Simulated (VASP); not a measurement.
ZrO2:

```
Zr O
1.0
     0.00000    2.61105    2.57302
     2.61105    0.00000    2.57302
     2.61105    2.61105    0.00000
Zr O
1 2
Direct
  0.00000 0.00000 0.00000
  0.25000 0.25000 0.25000
  0.75000 0.75000 0.75000
```

This cell differs from its parent crystal: strain +0.030 along x and y, +0.015 along z.

Base run:

| Property | Result |
| --- | --- |
| Program | VASP 6.6.1 |
| Functional | PBE |
| Potentials or basis | VASP PAW PBE potentials, release 64 (Zr_sv, O) |
| Cutoff | 600 eV |
| k mesh | 8 × 8 × 8 |
| Occupations | gaussian, width 0.05 eV |
| Spin | no spin polarisation |

Its results: band gap on the k mesh 3.02 eV (least direct gap 3.49 eV); pressure -10.0 GPa.

Q: The run is repeated on the same cell with these changes: hubbard terms from none to Zr d U = 8.0 eV. What comes out?

A: Band gap on the k mesh 4.46 eV; pressure 5.0 GPa.

The U term pushes filled and empty states of the shell apart.

Caveats: the stress differs along the axes, from -12 to -6 GPa (at least some runs); the stress differs along the axes, from 3 to 9 GPa (at least some runs).

A k mesh can miss the band edges.

Wall time of the runs with 3 atoms in the input: PBE single point, 77 s; PBE+U single point, 81 s. They ran on one MPI rank of Intel Xeon 8259CL. Launch command: `mpirun -np 1 vasp_std > vasp.out`. Each time covers all that its run computed. The hosts were shared, so the times are rough.
